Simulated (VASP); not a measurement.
# Si2P in VASP: a series of runs

Runs on Si2P. Level: PBE. Tasks: single point, relaxation of cell and atoms.

Everything below comes from runs of VASP 6.6.1. Logs are shortened: lines on timing, memory, paths and dates and some standing lists are left out, and cuts for length are marked.

## (1) The cell of the first run

The typed cell holds 3 atoms: a = 3.488 Å, b = 3.488 Å, c = 4.443 Å, α = 90.02°, β = 90.02°, γ = 60.03°.

The cell was generated, and may not be a known phase.

## (2) Single point, PBE

File INCAR:

```
PREC     = Accurate       # precision mode
ENCUT    = 500            # plane-wave cutoff, eV
EDIFF    = 1E-6           # SCF threshold, eV
ISMEAR   = 0              # smearing method
SIGMA    = 0.2            # smearing width, eV
LREAL    = F              # projectors in reciprocal space
LASPH    = T              # aspherical terms in the spheres
NELM     = 120            # most SCF steps
ALGO     = Normal         # electronic algorithm
ISIF     = 2              # what is computed and relaxed
LWAVE    = F              # write WAVECAR
LCHARG   = F              # write CHGCAR
GGA      = PE             # functional
NBANDS   = 14             # bands
GGA_COMPAT= F
```

File KPOINTS:

```
Automatic mesh
0
Gamma
  6 6 5
```

File POSCAR:

```
Si2P
1.0
    3.0201573699     -1.7448239909      0.0388010068
    3.0201573699      1.7448239909      0.0388010068
   -0.0586912655      0.0000000000      4.4427371323
Si P
2 1
Direct
    0.0000433189      0.6667102125      0.8238215750
    0.3332897875      0.9999566811      0.1761784250
    0.6666678936      0.3333321064      0.5000000000
```

Potentials or basis: VASP PAW PBE potentials, release 64 (Si, P).

The run is started by

```
$ cat potpaw_PBE.64/Si/POTCAR potpaw_PBE.64/P/POTCAR > POTCAR
$ mpirun -np 1 vasp_std > vasp.out
```

OUTCAR:

```text
PREC = Accurate
   ENCUT = 500
   EDIFF = 1E-6
   ISMEAR = 0
   LREAL = F
   LASPH = T
   NELM = 120
   ISIF = 2
   GGA = PE

 ion  position               nearest neighbor table
   1  0.000  0.667  0.824-   3 2.47   3 2.48   3 2.48   2 2.55   2 2.55   2 2.55
   2  0.333  1.000  0.176-   3 2.47   3 2.48   3 2.48   1 2.55   1 2.55   1 2.55
   3  0.667  0.333  0.500-   1 2.47   2 2.47   2 2.48   1 2.48   2 2.48   1 2.48

  LATTYP: Found a base centered monoclinic cell.
 ALAT       =     6.0408132092
 B/A-ratio  =     0.5776785113
 C/A-ratio  =     0.7355176588
 COS(beta)  =    -0.0003632018

  Lattice vectors:

 A1 = (   3.0201573699,  -1.7448239909,   0.0388010068)
 A2 = (   3.0201573699,   1.7448239909,   0.0388010068)
 A3 = (  -0.0586912655,   0.0000000000,   4.4427371323)

Analysis of symmetry for initial positions (statically):
=====================================================================
 Subroutine PRICEL returns:
 Original cell was already a primitive cell.

 Routine SETGRP: Setting up the symmetry group for a
 base centered monoclinic supercell.

 Subroutine GETGRP returns: Found  4 space group operations
 (whereof  2 operations were pure point group operations)
 out of a pool of  4 trial point group operations.

The static configuration has the point symmetry C_2 .
 The point group associated with its full space group is C_2h.

Analysis of symmetry for dynamics (positions and initial velocities):
=====================================================================
 Subroutine PRICEL returns:
 Original cell was already a primitive cell.

 Routine SETGRP: Setting up the symmetry group for a
 base centered monoclinic supercell.

 Subroutine GETGRP returns: Found  4 space group operations
 (whereof  2 operations were pure point group operations)
 out of a pool of  4 trial point group operations.

The dynamic configuration has the point symmetry C_2 .
 The point group associated with its full space group is C_2h.

 Subroutine INISYM returns: Found  4 space group operations
 (whereof  2 operations are pure point group operations),
 and found     1 'primitive' translations

----------------------------------------------------------------------------------------

                                     Primitive cell

  volume of cell :      46.8312

  direct lattice vectors                    reciprocal lattice vectors
     3.020157370 -1.744823991  0.038801007     0.165526194 -0.286561855  0.002186702
     3.020157370  1.744823991  0.038801007     0.165526194  0.286561855  0.002186702
    -0.058691265  0.000000000  4.442737132    -0.002891273  0.000000000  0.225048270

  length of vectors
     3.488160950  3.488160950  4.443124789     0.330940175  0.330940175  0.225066842

  position of ions in fractional coordinates (direct lattice)
     0.000043319  0.666710212  0.823821575
     0.333289787  0.999956681  0.176178425
     0.666667894  0.333332106  0.500000000

  ion indices of the primitive-cell ions
   primitive index   ion index
                 1           1
                 2           2
                 3           3

----------------------------------------------------------------------------------------

 KPOINTS: Automatic mesh

Automatic generation of k-mesh.
 Grid dimensions read from file:
 generate k-points for:    6    6    5

 Generating k-lattice:

  Cartesian coordinates                     Fractional coordinates (reciprocal lattice)
     0.027587699 -0.047760309  0.000364450     0.166666667 -0.000000000  0.000000000
     0.027587699  0.047760309  0.000364450    -0.000000000  0.166666667  0.000000000
    -0.000578255  0.000000000  0.045009654     0.000000000  0.000000000  0.200000000

  Length of vectors
     0.055156696  0.055156696  0.045013368

  Shift w.r.t. Gamma in fractional coordinates (k-lattice)
     0.000000000  0.000000000  0.000000000

 Subroutine IBZKPT returns following result:
 ===========================================

 Found     55 irreducible k-points:

 Following reciprocal coordinates:
            Coordinates               Weight
  0.000000  0.000000  0.000000      1.000000
  0.166667  0.000000  0.000000      4.000000
  0.333333 -0.000000  0.000000      4.000000
  0.500000 -0.000000  0.000000      2.000000
  0.166667  0.166667  0.000000      2.000000
  0.333333  0.166667  0.000000      4.000000
[... 16 lines left out ...]
 -0.333333  0.166667  0.200000      4.000000
 -0.166667  0.166667  0.200000      4.000000
 [... further k-points ...]
   k-points           NKPTS =     55   k-points in BZ     NKDIM =     55   number of bands    NBANDS=     14
   number of dos      NEDOS =    301   number of ions     NIONS =      3
   total plane-waves  NPLWV =  25088
   dimension x,y,z NGX =    28 NGY =   28 NGZ =   32
   dimension x,y,z NGXF=    56 NGYF=   56 NGZF=   64
   ions per type =               2   1
   NGX,Y,Z   is equivalent  to a cutoff of  13.34, 13.34, 11.97 a.u.
   NGXF,Y,Z  is equivalent  to a cutoff of  26.69, 26.69, 23.95 a.u.
 SYSTEM =  unknown system
   PREC   = accura    normal or accurate (medium, high low for compatibility)
   ISTART =      0    job   : 0-new  1-cont  2-samecut
   ICHARG =      2    charge: 1-file 2-atom 10-const
   ISPIN  =      1    spin polarized calculation?
   LNONCOLLINEAR =      F non collinear calculations
   LSORBIT =      F    spin-orbit coupling
   LASPH  =      T    aspherical Exc in radial PAW
   ENCUT  =  500.0 eV  36.75 Ry    6.06 a.u.   6.36  6.36  8.10*2*pi/ulx,y,z
   NELM   =    120;   NELMIN=  2; NELMDL= -5     # of ELM steps
   EDIFF  = 0.1E-05   stopping-criterion for ELM
   LREAL  =      F    real-space projection
   EDIFFG = 0.1E-04   stopping-criterion for IOM
   NSW    =      0    number of steps for IOM
   IBRION =     -1    ionic relax: 0-MD 1-quasi-New 2-CG
   NFREE  =      0    steps in history (QN), initial steepest desc. (CG)
   ISIF   =      2    stress and relaxation
   ISYM   =      2    0-nonsym 1-usesym 2-fastsym
   POTIM  = 0.5000    time-step for ionic-motion
   TEBEG  =    0.0;   TEEND  =   0.0 temperature during run
   PSTRESS=    0.0 pullay stress
   NELECT =      13.0000    total number of electrons
   NUPDOWN=      -1.0000    fix difference up-down
   EMIN   =  10.00;   EMAX   =-10.00  energy-range for DOS
   EFERMI =   0.00;   METHOD = LEGACY
   ISMEAR =     0;   SIGMA  =   0.20  broadening in eV -4-tet -1-fermi 0-gaus
   EFERMI_NEDOS =   21; number of points for ismear=-14 and -15
   IALGO  =     38    algorithm
   IMIX   =      4    mixing-type and parameters
     AMIX     =   0.40;   BMIX     =  1.00
     AMIX_MAG =   1.60;   BMIX_MAG =  1.00
  volume/ion in A,a.u.               =      15.61       105.34
  Fermi-wavevector in a.u.,A,eV,Ry     =   1.067933  2.018101 15.517192  1.140481
  Thomas-Fermi vector in A             =   2.203565
   LORBIT       =      0    0 simple, 1 ext, 2 COOP (PROOUT), +10 PAW based schemes
   GGA     = PE    functional components
   LHFCALC =     F    Hartree Fock is set to
   AEXX    =    0.0000 exact exchange contribution
   IVDW    =     0    specifies the selected vdW correction
   LEPSILON=     F    determine dielectric tensor
   LRPA    =     F    only Hartree local field effects (RPA)
 non-spin polarized calculation
 Gauss-broadening in eV      SIGMA  =   0.20
  energy-cutoff  :      500.00
  volume of cell :       46.83
 maximum number of plane-waves:      1201
 NGX is ok and might be reduce to    28

 number of electron      13.0000001 magnetization

 Free energy of the ion-electron system (eV)
  ---------------------------------------------------
  ext. energy  EPLUGINS =         0.00000000
  ---------------------------------------------------
  free energy    TOTEN  =       -15.72386959 eV

  energy without entropy =      -15.70461385  energy(sigma->0) =      -15.71424172

 E-fermi :   8.7243     XC(G=0): -10.8293

 val. band max:        8.7118349420   @ k =  -0.1667   0.0000   0.2000
 cond. band min:       8.7991297763   @ k =   0.3333   0.1667   0.0000
 fundamental gap:      0.0872948342
 Fermi energy:         8.7242538586

 k-point     1 :       0.0000    0.0000    0.0000
  band No.  band energies     occupation
      1      -5.8100      2.00000
      2       1.1530      2.00000
      3       1.6168      2.00000
      4       7.5348      2.00000
      5       7.5383      2.00000
      6       9.3893      0.00000
      7       9.3910      0.00000
      8      11.1231      0.00000
      9      12.7990      0.00000
     10      15.5523      0.00000
     11      15.6752      0.00000
     12      15.6911      0.00000
     13      16.0094      0.00000
     14      16.0170      0.00000

 k-point     2 :       0.1667    0.0000    0.0000
  band No.  band energies     occupation
      1      -5.4004      2.00000
      2       1.3810      2.00000
      3       1.9713      2.00000
      4       5.0570      2.00000
      5       6.5016      2.00000
      6       8.1522      1.99995
      7      10.5811      0.00000
      8      11.8224      0.00000
      9      13.0253      0.00000
     10      13.8527      0.00000
     11      14.0242      0.00000
     12      15.1770      0.00000
     13      15.5552      0.00000
     14      16.3728      0.00000
[... 343 lines left out ...]
      1      -2.9562      2.00000
      2      -0.0024      2.00000
      3       1.5270      2.00000
      4       3.5074      2.00000
      5       4.8203      2.00000
      6       6.6285      2.00000
      7       8.2192      1.99964
      8       9.0370      0.02699
      9      12.3569      0.00000
     10      13.0427      0.00000
     11      14.6291      0.00000
     12      16.6018      0.00000
     13      18.2705      0.00000
     14      19.8420      0.00000

 k-point    24 :      -0.1667    0.1667    0.2000
  band No.  band energies     occupation
      1      -4.3683      2.00000
      2       0.0490      2.00000
      3       2.8598      2.00000
      4       4.1299      2.00000
      5       5.7110      2.00000
      6       7.7576      2.00000
      7       8.1501      1.99995
      8      10.5747      0.00000
      9      12.9046      0.00000
     10      13.0980      0.00000
     11      14.8219      0.00000
     12      15.4904      0.00000
     13      15.8631      0.00000
     14      17.8229      0.00000

 [... further k-points ...]

------------------------ aborting loop because EDIFF is reached ----------------------------------------

  FORCE on cell =-STRESS in cart. coord.  units (eV):
  Direction    XX          YY          ZZ          XY          YZ          ZX
  --------------------------------------------------------------------------------------
  -------------------------------------------------------------------------------------
  Total       -0.0151807     -0.0424997     -0.0190115      0.0000000      0.0000000      0.0178174
  in kB       -0.5193564     -1.4539896     -0.6504180      0.0000000      0.0000000      0.6095652
  external PRESSURE =      -0.8745880 kB  Pullay stress =       0.0000000 kB

 VOLUME and BASIS-vectors are now :
 -----------------------------------------------------------------------------
  energy-cutoff  :      500.00
  volume of cell :       46.83
      direct lattice vectors                 reciprocal lattice vectors
     3.020157370 -1.744823991  0.038801007     0.165526194 -0.286561855  0.002186702
     3.020157370  1.744823991  0.038801007     0.165526194  0.286561855  0.002186702
    -0.058691265  0.000000000  4.442737132    -0.002891273  0.000000000  0.225048270

 POSITION                                       TOTAL-FORCE (eV/Angst)
 -----------------------------------------------------------------------------------
      1.96535      1.16322      3.68589        -0.000493      0.000000      0.000970
      4.01627      1.16322      0.83445         0.000493      0.000000     -0.000970
      2.99081     -0.58161      2.26017        -0.000000     -0.000000      0.000000
 -----------------------------------------------------------------------------------
    total drift:                               -0.000000     -0.000364     -0.000000

  FREE ENERGIE OF THE ION-ELECTRON SYSTEM (eV)
  ---------------------------------------------------
  free  energy   TOTEN  =       -15.7238695904 eV

  energy  without entropy=      -15.7046138511  energy(sigma->0) =      -15.71424172
```

Run time: 35 s. Hardware: 1 thread of Intel Xeon 8481C, shared host; peak memory 0.17 GiB.

What came out:

```
Free energy            : -15.7239 eV
Pressure               : -0.1 GPa
Band gap on the k mesh : zero (an odd number of electrons rules out a gap without spin polarisation)
```

Stress tensor (GPa, compression positive):
```
-0.05  0.00  0.06
 0.00 -0.15  0.00
 0.06  0.00 -0.07
```

Caveat: an odd number of electrons without spin polarisation forces a metal; a magnetic or distorted state may lie lower.

## (3) Single point, PBE

File INCAR:

```
SYSTEM = Si2P
PREC = Accurate ; ENCUT = 500
EDIFF = 1E-6 ; ISMEAR = 0
SIGMA = 0.2 ; LREAL = .FALSE.
LASPH = .TRUE. ; NELM = 120
ALGO = Normal ; ISIF = 2
LWAVE = .FALSE. ; LCHARG = .FALSE.
GGA = PE ; NBANDS = 22
GGA_COMPAT = .FALSE.
```

File KPOINTS:

```
Automatic mesh
0
G
  5 5 2
  0 0 0
```

File POSCAR:

```
Si2P
1.0
    3.6507063449      0.0000000000      0.0000000000
   -1.8253531724      3.1616044364      0.0000000000
    0.0000000000      0.0000000000     11.4572066176
Si P
4 2
Direct
    0.3333333333      0.6666666667      0.2451009983
    0.6666666667      0.3333333333      0.7548990017
    0.3333333333      0.6666666667      0.0386870144
    0.6666666667      0.3333333333      0.9613129856
    0.6666666667      0.3333333333      0.3300219268
    0.3333333333      0.6666666667      0.6699780732
```

Potentials or basis: VASP PAW PBE potentials, release 64 (Si, P).

The run is started by

```
$ cat potpaw_PBE.64/Si/POTCAR potpaw_PBE.64/P/POTCAR > POTCAR
$ mpirun -np 1 vasp_std > vasp.out
```

Run time: 57 s. Hardware: 1 thread of Intel Xeon 8481C, shared host; peak memory 0.24 GiB.

It converged, with:

```yaml
Free_energy: -32.6807 eV
Pressure: -0.1 GPa
Largest_force: 0.019 eV/Å
Band_gap_on_the_k_mesh: 0.76 eV (least direct gap 1.47 eV)
```

Forces on the atoms (eV/Å):
```
Si   0.000  0.000  0.018
Si   0.000  0.000 -0.018
Si   0.000  0.000 -0.011
Si   0.000  0.000  0.011
P    0.000  0.000 -0.019
P    0.000  0.000  0.019
```

Stress tensor (GPa, compression positive):
```
-0.12  0.00  0.00
 0.00 -0.12  0.00
 0.00  0.00  0.01
```

Levels at points of the mesh, in eV from the valence-band top:
```tsv
k point	band 10	band 11	band 12	band 13	band 14	band 15	band 16	band 17
(0.00, 0.00, 0.00)	-1.50	-0.89	0.00	0.00	1.56	1.97	2.48	2.48
(0.00, 0.00, 0.50)	-1.52	-0.07	0.00	0.00	1.47	1.91	2.50	2.50
```

Caveat: this functional lacks dispersion, which binds layers or chains, so the pressure and a relaxed spacing across them are unreliable.

## (4) Single point, PBE

File INCAR:

```
SYSTEM = Si2P
PREC = Accurate ; ENCUT = 500
EDIFF = 1E-6 ; ISMEAR = 0
SIGMA = 0.1 ; LREAL = .False.
LASPH = .True. ; NELM = 120
ALGO = Normal ; ISIF = 2
LWAVE = .False. ; LCHARG = .False.
GGA = PE ; NBANDS = 38
GGA_COMPAT = .False.
```

File KPOINTS:

```
Automatic mesh
0
Gamma
  4 2 1
  0 0 0
```

File POSCAR:

```
Si2P
1.0
    1.8327503034     -3.1744929980      0.0088227013
   -5.4339258303     -3.1377102478      0.0128299960
    0.0050932498      0.0361002211    -12.5250011833
Si P
8 4
Direct
    0.4961929400      0.8323822890      0.7756500086
   -0.0038224889      0.3322042324      0.7749152927
    1.0038696241      0.6674351451      0.2245544240
    0.5037911897      0.1679584271      0.2248790763
    0.4992839908      0.8327769249      0.9647691118
   -0.0004169197      0.3320999098      0.9639808993
    1.0004395094      0.6670521433      0.0354611285
    0.5007313891      0.1680703825      0.0358087663
    0.9948485590      0.6658860983      0.6974791199
    0.4949344983      0.1651903446      0.6970713502
    0.5050964803      0.8343733589      0.3024518719
    0.0050512280      0.3345707443      0.3029789508
```

The run is started by

```
$ cat potpaw_PBE.64/Si/POTCAR potpaw_PBE.64/P/POTCAR > POTCAR
$ mpirun -np 1 vasp_std > vasp.out
```

Wall time 3.1 min (1 thread of Intel Xeon 8481C, shared host); peak memory 0.35 GiB.

The run converged. Its results:

| Property | Result |
| --- | --- |
| Free energy | -65.3366 eV |
| Pressure | -0.1 GPa |
| Largest force | 0.026 eV/Å |
| Band gap on the k mesh | 0.68 eV |

Forces on the atoms (eV/Å):
```
Si  -0.005  0.001  0.026
Si   0.001  0.000  0.010
Si  -0.002  0.001 -0.019
Si   0.002  0.001 -0.016
Si   0.003  0.003  0.001
Si  -0.003  0.001 -0.025
Si  -0.003 -0.004  0.004
Si   0.003  0.000  0.021
P    0.005 -0.001 -0.012
P    0.000 -0.001 -0.017
P    0.000  0.000  0.008
P   -0.001  0.000  0.020
```

Stress tensor (GPa, compression positive):
```
-0.11  0.00  0.01
 0.00 -0.13  0.00
 0.01  0.00  0.01
```

Levels at points of the mesh, in eV from the valence-band top:
```tsv
k point	band 24	band 25	band 26	band 27	band 28	band 29
(0.00, 0.00, 0.00)	-0.77	-0.12	0.00	0.68	0.71	1.35
(0.50, 0.00, 0.00)	-2.01	-1.37	-1.37	1.50	1.50	2.12
(0.00, 0.50, 0.00)	-1.18	-1.10	-1.09	0.98	0.99	1.39
(0.50, 0.50, 0.00)	-1.71	-1.61	-1.60	0.81	0.82	0.83
```

Caveat: the k points lie up to 0.50 Å⁻¹ apart.

(Continued in part 2 of 2.)

The gap in the log of VASP goes by the Fermi energy; the results here count the filled bands.